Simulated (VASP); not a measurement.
PbF2, 3 atoms in the cell. The structure is cubic, space group Fm-3m (No. 225). Conventional cell: a = 5.892 Å, b = 5.892 Å, c = 5.892 Å, α = 90.00°, β = 90.00°, γ = 90.00°. Pb (site symmetry m-3m) has 8 F at 2.55 Å within 3.4 Å. Within 3.4 Å of F (site symmetry -43m) lie 4 Pb at 2.55 Å and 6 F at 2.95 Å. 

| Item | Value |
| --- | --- |
| Program | VASP 6.6.1 |
| Task | single point |
| Functional | PBE |
| Potentials or basis | VASP PAW PBE potentials, release 64 (Pb_d, F) |
| Cutoff | 700 eV |
| k mesh | 6 × 6 × 6, shifted |
| Occupations | gaussian, width 0.01 eV |
| Spin | no spin polarisation |
| Dipole correction | no |
| Further INCAR settings | ALGO = Normal; EDIFF = 1e-06; NBANDS = 21; ISYM = -1 |

Potentials or basis: VASP PAW PBE potentials, release 64 (Pb_d, F).

Launch:

```console
$ cat potpaw_PBE.64/Pb_d/POTCAR potpaw_PBE.64/F/POTCAR > POTCAR
$ mpirun -np 1 vasp_std > vasp.out
```

Hardware: 1 thread of AMD EPYC 7R13, with other jobs on the host.

Question: Estimate the wall time of this run.

Answer: Wall time 2.2 min on 1 thread of AMD EPYC 7R13, with other jobs on the host, peak memory 0.31 GiB. Counts: scf iterations 13, k points 108.
